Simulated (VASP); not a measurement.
The system is TaTi3.

```
CELL_PARAMETERS angstrom
0.00000 3.26653 3.26653
3.26653 0.00000 3.26653
3.26653 3.26653 0.00000
ATOMIC_POSITIONS crystal
Ti 0.25000 0.25000 0.25000
Ti 0.75000 0.75000 0.75000
Ti 0.50000 0.50000 0.50000
Ta 0.00000 0.00000 0.00000
```

```yaml
Program: VASP 6.6.1
Task: relaxation of volume and atoms at fixed shape
Functional: PBEsol
Potentials_or_basis: VASP PAW PBE potentials, release 64 (Ti_sv, Ta_pv)
Cutoff: 500 eV
k_mesh: 6 × 6 × 6
Occupations: fermi-dirac, width 0.1 eV
Spin: no spin polarisation
```

At the start: pressure -5.1 GPa; volume 17.43 Å³/atom.

Problem. Where does the relaxation end?

Solution. Over 3 steps the energy falls by 11.2 meV/atom and the volume is 16.74 Å³/atom (-3.9 %); space group Fm-3m (No. 225, to 0.1 Å) before and after.

The path:
```csv
step,energy change (eV),largest force (eV/Å),pressure (GPa),volume (Å³)
1,0.0000,0.0000,-5.07,69.71
2,0.0016,0.0000,5.77,64.30
3,-0.0449,0.0000,-0.04,66.97
```

Final structure:
```yaml
crystal:
  lattice:
    - [0.00000, 3.22314, 3.22314]
    - [3.22314, 0.00000, 3.22314]
    - [3.22314, 3.22314, 0.00000]
  atoms:
    - { symbol: Ti, position: [0.25000, 0.25000, 0.25000] }
    - { symbol: Ti, position: [0.75000, 0.75000, 0.75000] }
    - { symbol: Ti, position: [0.50000, 0.50000, 0.50000] }
    - { symbol: Ta, position: [0.00000, 0.00000, 0.00000] }
```

Caveat: the PAW data sets were made with another functional, which shifts forces and pressure a little.

Timing: the PBEsol cell relaxation behind this (4 atoms in its input) took 2.3 min of wall time on one MPI rank of Intel Xeon 8481C. Launch command: `mpirun -np 1 vasp_std > vasp.out`. The host was shared with other jobs, which can slow a run.
